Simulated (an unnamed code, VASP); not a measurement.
# Hf: VASP beside the unnamed code

File INCAR:

```
  PREC = Accurate
  ENCUT = 400
  EDIFF = 1E-8
  ISMEAR = -1
  SIGMA = 0.03
  LREAL = False
  LASPH = True
  NELM = 120
  ALGO = Normal
  ISIF = 2
  LWAVE = False
  LCHARG = False
  GGA = CA
  LEFG = True
  NBANDS = 11
  GGA_COMPAT = False
```

KPOINTS

```
regular mesh
0
Gamma
  13 13 13
```

File POSCAR:

```
Hf
1.0
    0.0666000000      2.2533000000      2.2533000000
    2.2533000000      0.0666000000      2.2533000000
    2.2533000000      2.2533000000      0.0666000000
Hf
1
Direct
    0.0000000000      0.0000000000      0.0000000000
```

Input for the unnamed code:

```yaml
crystal:
  lattice:
    - [0.0666, 2.2533, 2.2533]
    - [2.2533, 0.0666, 2.2533]
    - [2.2533, 2.2533, 0.0666]
  atoms:
    - { symbol: Hf, position: [0.0, 0.0, 0.0] }
kpoints:
  mp_grid: { grid: [13, 13, 13] }
scf:
  occupations: { method: fermi_dirac, width: 0.03 }
hamiltonian:
  xc: lda
  pseudopotentials: { kind: paw }
output:
  forces: true
  stress: true
  eigenvalues: true
  efg: { contact_densities: true }
```

Change from the starting cell: equal xy, yz and zx shear strains of +3 %, PAW files.

Alike in both runs: task electric field gradients; functional LDA; k mesh 13 × 13 × 13; occupations fermi-dirac, width 0.03 eV; no spin polarisation.

```csv
,VASP,unnamed code
version,VASP 6.6.1,unnamed code
potentials or method,"VASP PAW LDA potentials, release 64 (Hf_pv)","PAW with the unnamed code's default frozen-core files, scalar-relativistic"
plane-wave cutoff (eV),400,420
valence electrons in the cell,10,26
```

The unnamed code gave:

* pressure (GPa): -5.4
* traceless stress, the component that is largest in VASP (GPa): -1.65
* size of Vzz on the site where it differs most (V/Å²): 57.5

Q: Which values does VASP return?

A: Pressure (GPa): -5.5; traceless stress, the component that is largest in VASP (GPa): -1.64; size of Vzz on the site where it differs most (V/Å²): 56.5.

LDA's correlation is that of Perdew and Zunger in VASP and of Perdew and Wang (1992) in the unnamed code. VASP's potentials hold 10 valence electrons a cell and the unnamed code's 26, so a difference there can come from the potentials and not from the codes.

Spin-orbit coupling is off throughout.

How long it took:

- unnamed code: 4.8 s of wall time on 1 thread of an Intel Xeon Platinum 8488C (Sapphire Rapids), started by `dft run input.yaml --threads 1 --pin off --max-ram 3072MiB --backend cpu --events-out ev --progress --plain --runs-dir out`.

Each run was timed once on a host shared with other jobs, which can slow it. A time includes anything else that the run computed. The unnamed code was a development build. These times show the scale of the cost.
